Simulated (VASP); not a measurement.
# H2 in VASP: relaxation of the atoms with PBE

Aim: the relaxation of the atoms of H2 with PBE.

Program: VASP 6.6.1. These are calculated values, not measurements. Logs are shortened: lines on timing, memory, paths and dates and some standing lists are left out, and cuts for length are marked.

## (1) The cell of the first run

The cell holds a molecule in a box, 2 atoms: a = 10.000 Å, b = 10.300 Å, c = 10.600 Å, α = 90.00°, β = 90.00°, γ = 90.00°.

## (2) Relaxation of the atoms, PBE

INCAR reads:

```
SYSTEM = H
ALGO = Normal
EDIFF = 1E-7
EDIFFG = -0.002
ENCUT = 450
GGA = PE
GGA_COMPAT = .False.
IBRION = 2
ISIF = 2
ISMEAR = 0
LASPH = .True.
LCHARG = .False.
LREAL = .False.
LWAVE = .False.
NELM = 120
NELMDL = -8
NELMIN = 4
NSW = 80
PREC = Accurate
SIGMA = 0.01
```

KPOINTS reads:

```
k-points
0
Gamma
  1 1 1
  0 0 0
```

POSCAR reads:

```
H
1.0
   10.0000000000      0.0000000000      0.0000000000
    0.0000000000     10.3000000000      0.0000000000
    0.0000000000      0.0000000000     10.6000000000
H
2
Direct
    0.5000000000      0.4854368932      0.4363207547
    0.5000000000      0.4854368932      0.5070754717
```

Potentials or basis: VASP PAW PBE potentials, release 64 (H).

On the command line:

```
cat potpaw_PBE.64/H/POTCAR > POTCAR
mpirun -np 1 vasp_gam > vasp.out
```

OUTCAR:

```text
SYSTEM = H
   EDIFF = 1E-7
   EDIFFG = -0.002
   ENCUT = 450
   GGA = PE
   IBRION = 2
   ISIF = 2
   ISMEAR = 0
   LASPH = .True.
   LREAL = .False.
   NELM = 120
   NELMDL = -8
   NELMIN = 4
   NSW = 80
   PREC = Accurate

 ion  position               nearest neighbor table
   1  0.500  0.485  0.436-   2 0.75
   2  0.500  0.485  0.507-   1 0.75

  LATTYP: Found a simple orthorhombic cell.
 ALAT       =    10.0000000000
 B/A-ratio  =     1.0300000000
 C/A-ratio  =     1.0600000000

  Lattice vectors:

 A1 = (  10.0000000000,   0.0000000000,   0.0000000000)
 A2 = (   0.0000000000,  10.3000000000,   0.0000000000)
 A3 = (   0.0000000000,   0.0000000000,  10.6000000000)

Analysis of symmetry for initial positions (statically):
=====================================================================
 Subroutine PRICEL returns:
 Original cell was already a primitive cell.

 Routine SETGRP: Setting up the symmetry group for a
 simple orthorhombic supercell.

 Subroutine GETGRP returns: Found  8 space group operations
 (whereof  2 operations were pure point group operations)
 out of a pool of  8 trial point group operations.

The static configuration has the point symmetry C_1h.
 The point group associated with its full space group is D_2h.

Analysis of symmetry for dynamics (positions and initial velocities):
=====================================================================
 Subroutine PRICEL returns:
 Original cell was already a primitive cell.

 Routine SETGRP: Setting up the symmetry group for a
 simple orthorhombic supercell.

 Subroutine GETGRP returns: Found  8 space group operations
 (whereof  2 operations were pure point group operations)
 out of a pool of  8 trial point group operations.

The dynamic configuration has the point symmetry C_1h.
 The point group associated with its full space group is D_2h.

 Subroutine INISYM returns: Found  8 space group operations
 (whereof  2 operations are pure point group operations),
 and found     1 'primitive' translations

----------------------------------------------------------------------------------------

                                     Primitive cell

  volume of cell :    1091.8000

  direct lattice vectors                    reciprocal lattice vectors
    10.000000000  0.000000000  0.000000000     0.100000000  0.000000000  0.000000000
     0.000000000 10.300000000  0.000000000     0.000000000  0.097087379  0.000000000
     0.000000000  0.000000000 10.600000000     0.000000000  0.000000000  0.094339623

[... 49 lines left out ...]
 SYSTEM =  H
   PREC   = accura    normal or accurate (medium, high low for compatibility)
   ISTART =      0    job   : 0-new  1-cont  2-samecut
   ICHARG =      2    charge: 1-file 2-atom 10-const
   ISPIN  =      1    spin polarized calculation?
   LNONCOLLINEAR =      F non collinear calculations
   LSORBIT =      F    spin-orbit coupling
   LASPH  =      T    aspherical Exc in radial PAW
   ENCUT  =  450.0 eV  33.07 Ry    5.75 a.u.  17.30 17.82 18.33*2*pi/ulx,y,z
   NELM   =    120;   NELMIN=  4; NELMDL= -8     # of ELM steps
   EDIFF  = 0.1E-06   stopping-criterion for ELM
   LREAL  =      F    real-space projection
   EDIFFG = -.2E-02   stopping-criterion for IOM
   NSW    =     80    number of steps for IOM
   IBRION =      2    ionic relax: 0-MD 1-quasi-New 2-CG
   NFREE  =      1    steps in history (QN), initial steepest desc. (CG)
   ISIF   =      2    stress and relaxation
   ISYM   =      2    0-nonsym 1-usesym 2-fastsym
   POTIM  = 0.5000    time-step for ionic-motion
   TEBEG  =    0.0;   TEEND  =   0.0 temperature during run
   PSTRESS=    0.0 pullay stress
   NELECT =       2.0000    total number of electrons
   NUPDOWN=      -1.0000    fix difference up-down
   EMIN   =  10.00;   EMAX   =-10.00  energy-range for DOS
   EFERMI =   0.00;   METHOD = LEGACY
   ISMEAR =     0;   SIGMA  =   0.01  broadening in eV -4-tet -1-fermi 0-gaus
   EFERMI_NEDOS =   21; number of points for ismear=-14 and -15
   IALGO  =     38    algorithm
   IMIX   =      4    mixing-type and parameters
     AMIX     =   0.40;   BMIX     =  1.00
     AMIX_MAG =   1.60;   BMIX_MAG =  1.00
  volume/ion in A,a.u.               =     545.90      3683.92
  Fermi-wavevector in a.u.,A,eV,Ry     =   0.200311  0.378532  0.545924  0.040124
  Thomas-Fermi vector in A             =   0.954346
   LORBIT       =      0    0 simple, 1 ext, 2 COOP (PROOUT), +10 PAW based schemes
   GGA     = PE    functional components
   LHFCALC =     F    Hartree Fock is set to
   AEXX    =    0.0000 exact exchange contribution
   IVDW    =     0    specifies the selected vdW correction
   LEPSILON=     F    determine dielectric tensor
   LRPA    =     F    only Hartree local field effects (RPA)
 conjugate gradient relaxation of ions
 non-spin polarized calculation
 Gauss-broadening in eV      SIGMA  =   0.01
  energy-cutoff  :      450.00
  volume of cell :     1091.80
 maximum number of plane-waves:     11841
 NGX is ok and might be reduce to    70

--------------------------------------- Ionic step        1  -------------------------------------------

 number of electron       2.0000003 magnetization

 Free energy of the ion-electron system (eV)
  ---------------------------------------------------
  ext. energy  EPLUGINS =         0.00000000
  ---------------------------------------------------
  free energy    TOTEN  =        -6.76786655 eV

  energy without entropy =       -6.76786655  energy(sigma->0) =       -6.76786655

------------------------ aborting loop because EDIFF is reached ----------------------------------------

  FORCE on cell =-STRESS in cart. coord.  units (eV):
  Direction    XX          YY          ZZ          XY          YZ          ZX
  --------------------------------------------------------------------------------------
  -------------------------------------------------------------------------------------
  Total       -0.0674210     -0.0674534     -0.0797492     -0.0000000      0.0000000      0.0000000
  in kB       -0.0989378     -0.0989854     -0.1170290     -0.0000000      0.0000000      0.0000000
  external PRESSURE =      -0.1049841 kB  Pullay stress =       0.0000000 kB
[... 59 lines left out ...]
--------------------------------------- Ionic step        3  -------------------------------------------

 number of electron       2.0000003 magnetization

 Free energy of the ion-electron system (eV)
  ---------------------------------------------------
  ext. energy  EPLUGINS =         0.00000000
  ---------------------------------------------------
  free energy    TOTEN  =        -6.76786779 eV

  energy without entropy =       -6.76786779  energy(sigma->0) =       -6.76786779

 E-fermi : -10.2385     XC(G=0):  -0.3450

 val. band max:      -10.3051780860   @ k =   0.0000   0.0000   0.0000
 cond. band min:      -0.1537763709   @ k =   0.0000   0.0000   0.0000
 fundamental gap:     10.1514017151
 Fermi energy:       -10.2384787690

 k-point     1 :       0.0000    0.0000    0.0000
  band No.  band energies     occupation
      1     -10.3052      2.00000
      2      -0.1538      0.00000
      3       0.3376      0.00000
      4       0.9105      0.00000
      5       0.9679      0.00000
[... 27 lines left out ...]
  FREE ENERGIE OF THE ION-ELECTRON SYSTEM (eV)
  ---------------------------------------------------
  free  energy   TOTEN  =        -6.7678677936 eV

  energy  without entropy=       -6.7678677936  energy(sigma->0) =       -6.76786779

 reached required accuracy - stopping structural energy minimisation
```

It took 73 s on 1 thread of Intel Xeon 8481C, shared host; peak memory 0.76 GiB.

Results:

| Quantity | Value |
| --- | --- |
| Free energy | -6.7679 eV |
| Energy gained by relaxing | 0.0 meV/atom |
| Ionic steps | 3 |
| Gap between the frontier levels | 10.15 eV |

Final structure:
```cif
data_structure
_symmetry_space_group_name_H-M 'P 1'
_symmetry_Int_Tables_number 1
_cell_length_a 10.0000
_cell_length_b 10.3000
_cell_length_c 10.6000
_cell_angle_alpha 90.000
_cell_angle_beta 90.000
_cell_angle_gamma 90.000
_cell_volume 1091.80
loop_
_atom_site_label
_atom_site_type_symbol
_atom_site_fract_x
_atom_site_fract_y
_atom_site_fract_z
_atom_site_occupancy
H1 H 0.50000 0.48544 0.43631 1
H2 H 0.50000 0.48544 0.50709 1
```
